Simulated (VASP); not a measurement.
# Ba (Im-3m) in VASP: relaxation of cell and atoms with LDA

Aim: the relaxation of cell and atoms of Ba with LDA.

Everything below comes from runs of VASP 6.6.1. Logs are shortened: lines on timing, memory, paths and dates and some standing lists are left out, and cuts for length are marked.

### Step 1. The cell of the first run

It takes space group Im-3m (No. 229, cubic). Conventional cell: a = 4.771 Å, b = 4.771 Å, c = 4.771 Å, α = 90.00°, β = 90.00°, γ = 90.00°. Within 5.4 Å of Ba (site symmetry m-3m) lie 14 Ba at 4.13 to 4.77 Å.

### Step 2. Relaxation of cell and atoms, LDA

The input, INCAR:

```
SYSTEM = Ba
ALGO = Normal ; EDIFF = 1E-7
EDIFFG = -0.03 ; ENCUT = 500
GGA_COMPAT = .False. ; IBRION = 2
ISIF = 3 ; ISMEAR = -1
LASPH = .True. ; LCHARG = .False.
LREAL = .False. ; LWAVE = .False.
NELM = 120 ; NELMIN = 4
NSW = 60 ; PREC = Accurate
SIGMA = 0.1
```

The input, KPOINTS:

```
k-points
0
Gamma
  7 7 7
  0 0 0
```

The input, POSCAR:

```
Ba
1.0
   -2.3856629902      2.3856629902      2.3856629902
    2.3856629902     -2.3856629902      2.3856629902
    2.3856629902      2.3856629902     -2.3856629902
Ba
1
Direct
    0.0000000000      0.0000000000      0.0000000000
```

Potentials or basis: VASP PAW LDA potentials, release 64 (Ba_sv).

On the command line:

```console
> cat potpaw_LDA.64/Ba_sv/POTCAR > POTCAR
> mpirun -np 1 vasp_std > vasp.out
```

OUTCAR:

```text
SYSTEM = Ba
   EDIFF = 1E-7
   EDIFFG = -0.03
   ENCUT = 500
   IBRION = 2
   ISIF = 3
   ISMEAR = -1
   LASPH = .True.
   LREAL = .False.
   NELM = 120
   NELMIN = 4
   NSW = 60
   PREC = Accurate

 ion  position               nearest neighbor table
   1  0.000  0.000  0.000-

  LATTYP: Found a body centered cubic cell.
 ALAT       =     4.7713259804

  Lattice vectors:

 A1 = (  -2.3856629902,   2.3856629902,   2.3856629902)
 A2 = (   2.3856629902,  -2.3856629902,   2.3856629902)
 A3 = (   2.3856629902,   2.3856629902,  -2.3856629902)

Analysis of symmetry for initial positions (statically):
=====================================================================
 Subroutine PRICEL returns:
 Original cell was already a primitive cell.

 Routine SETGRP: Setting up the symmetry group for a
 body centered cubic supercell.

 Subroutine GETGRP returns: Found 48 space group operations
 (whereof 48 operations were pure point group operations)
 out of a pool of 48 trial point group operations.

The static configuration has the point symmetry O_h .

Analysis of symmetry for dynamics (positions and initial velocities):
=====================================================================
 Subroutine PRICEL returns:
 Original cell was already a primitive cell.

 Routine SETGRP: Setting up the symmetry group for a
 body centered cubic supercell.

 Subroutine GETGRP returns: Found 48 space group operations
 (whereof 48 operations were pure point group operations)
 out of a pool of 48 trial point group operations.

The dynamic configuration has the point symmetry O_h .

 Subroutine INISYM returns: Found 48 space group operations
 (whereof 48 operations are pure point group operations),
 and found     1 'primitive' translations

----------------------------------------------------------------------------------------

                                     Primitive cell

  volume of cell :      54.3109

  direct lattice vectors                    reciprocal lattice vectors
    -2.385662990  2.385662990  2.385662990     0.000000000  0.209585345  0.209585345
     2.385662990 -2.385662990  2.385662990     0.209585345  0.000000000  0.209585345
     2.385662990  2.385662990 -2.385662990     0.209585345  0.209585345  0.000000000

  length of vectors
     4.132089509  4.132089509  4.132089509     0.296398437  0.296398437  0.296398437

  position of ions in fractional coordinates (direct lattice)
     0.000000000  0.000000000  0.000000000
[... 75 lines left out ...]
   IBRION =      2    ionic relax: 0-MD 1-quasi-New 2-CG
   NFREE  =      1    steps in history (QN), initial steepest desc. (CG)
   ISIF   =      3    stress and relaxation
   ISYM   =      2    0-nonsym 1-usesym 2-fastsym
   POTIM  = 0.5000    time-step for ionic-motion
   TEBEG  =    0.0;   TEEND  =   0.0 temperature during run
   PSTRESS=    0.0 pullay stress
   NELECT =      10.0000    total number of electrons
   NUPDOWN=      -1.0000    fix difference up-down
   EMIN   =  10.00;   EMAX   =-10.00  energy-range for DOS
   EFERMI =   0.00;   METHOD = LEGACY
   ISMEAR =    -1;   SIGMA  =   0.10  broadening in eV -4-tet -1-fermi 0-gaus
   EFERMI_NEDOS =   21; number of points for ismear=-14 and -15
   IALGO  =     38    algorithm
   IMIX   =      4    mixing-type and parameters
     AMIX     =   0.40;   BMIX     =  1.00
     AMIX_MAG =   1.60;   BMIX_MAG =  1.00
  volume/ion in A,a.u.               =      54.31       366.51
  Fermi-wavevector in a.u.,A,eV,Ry     =   0.931349  1.759994 11.801840  0.867411
  Thomas-Fermi vector in A             =   2.057833
   LORBIT       =      0    0 simple, 1 ext, 2 COOP (PROOUT), +10 PAW based schemes
   GGA     = CA    functional components
   LHFCALC =     F    Hartree Fock is set to
   AEXX    =    0.0000 exact exchange contribution
   IVDW    =     0    specifies the selected vdW correction
   LEPSILON=     F    determine dielectric tensor
   LRPA    =     F    only Hartree local field effects (RPA)
 conjugate gradient relaxation of ions
 non-spin polarized calculation
  energy-cutoff  :      500.00
  volume of cell :       54.31
 maximum number of plane-waves:      1409
 NGX is ok and might be reduce to    30

 number of electron      10.0000002 magnetization

 Free energy of the ion-electron system (eV)
  ---------------------------------------------------
  ext. energy  EPLUGINS =         0.00000000
  ---------------------------------------------------
  free energy    TOTEN  =        -2.26662721 eV

  energy without entropy =       -2.21997063  energy(sigma->0) =       -2.24329892

 E-fermi :   1.9354     XC(G=0):  -8.1134

 val. band max:        1.9083334705   @ k =  -0.4286   0.4286   0.2857
 cond. band min:       2.2354111132   @ k =   0.2857   0.2857   0.1429
 fundamental gap:      0.3270776427
 Fermi energy:         1.9353620275

 k-point     1 :       0.0000    0.0000    0.0000
  band No.  band energies     occupation
      1     -26.6437      2.00000
      2     -11.4918      2.00000
      3     -11.4918      2.00000
      4     -11.4918      2.00000
      5      -0.8605      2.00000
      6       3.8635      0.00000
      7       3.8635      0.00000
      8       3.8635      0.00000
      9       5.5402      0.00000
[... 217 lines left out ...]
 k-point    20 :      -0.4286    0.4286    0.4286
  band No.  band energies     occupation
      1     -26.5059      2.00000
      2     -12.0034      2.00000
      3     -11.9746      2.00000
      4     -11.9746      2.00000
      5       1.3044      1.99637
      6       1.3608      1.99363
      7       5.9230      0.00000
      8       5.9230      0.00000
      9       6.5365      0.00000

------------------------ aborting loop because EDIFF is reached ----------------------------------------

  FORCE on cell =-STRESS in cart. coord.  units (eV):
  Direction    XX          YY          ZZ          XY          YZ          ZX
  --------------------------------------------------------------------------------------
  -------------------------------------------------------------------------------------
  Total        0.0232186      0.0232186      0.0232186      0.0000000     -0.0000000      0.0000000
  in kB        0.6849515      0.6849515      0.6849515      0.0000000     -0.0000000      0.0000000
  external PRESSURE =       0.6849515 kB  Pullay stress =       0.0000000 kB

 VOLUME and BASIS-vectors are now :
 -----------------------------------------------------------------------------
  energy-cutoff  :      500.00
  volume of cell :       54.31
      direct lattice vectors                 reciprocal lattice vectors
    -2.385662990  2.385662990  2.385662990     0.000000000  0.209585345  0.209585345
     2.385662990 -2.385662990  2.385662990     0.209585345  0.000000000  0.209585345
     2.385662990  2.385662990 -2.385662990     0.209585345  0.209585345  0.000000000

 POSITION                                       TOTAL-FORCE (eV/Angst)
 -----------------------------------------------------------------------------------
      0.00000      0.00000      0.00000        -0.000000      0.000000     -0.000000
 -----------------------------------------------------------------------------------
    total drift:                               -0.000000      0.000000      0.000000

  FREE ENERGIE OF THE ION-ELECTRON SYSTEM (eV)
  ---------------------------------------------------
  free  energy   TOTEN  =        -2.2666272091 eV

  energy  without entropy=       -2.2199706296  energy(sigma->0) =       -2.24329892

 reached required accuracy - stopping structural energy minimisation
```

CONTCAR:

```text
Ba
   1.00000000000000
    -2.3856629902000002    2.3856629902000002    2.3856629902000002
     2.3856629902000002   -2.3856629902000002    2.3856629902000002
     2.3856629902000002    2.3856629902000002   -2.3856629902000002
  Ba
     1
Direct
     0.0000000000000000    0.0000000000000000    0.0000000000000000

  0.00000000E+00  0.00000000E+00  0.00000000E+00
```

It took 7.4 s on 1 thread of Intel Xeon 8481C, shared host; peak memory 0.15 GiB.

Results:

```yaml
Free_energy: -2.2666 eV
Pressure_after_relaxing: 0.1 GPa
Band_gap_on_the_k_mesh: zero (bands 5 and 6 overlap by 0.87 eV)
```

Final structure:
```
Ba
1.0
    -2.38566    2.38566    2.38566
     2.38566   -2.38566    2.38566
     2.38566    2.38566   -2.38566
Ba
1
Direct
  0.00000 0.00000 0.00000
```

Levels at points of the mesh, in eV from the Fermi level:
```csv
k point,band 1,band 2,band 3,band 4,band 5,band 6,band 7,band 8,band 9
"(0.00, 0.00, 0.00)",-28.58,-13.43,-13.43,-13.43,-2.80,1.93,1.93,1.93,3.60
```

Caveat: spin-orbit coupling is left out, which moves the levels of the heavy elements.

The gap in the log of VASP goes by the Fermi energy; the results here count the filled bands.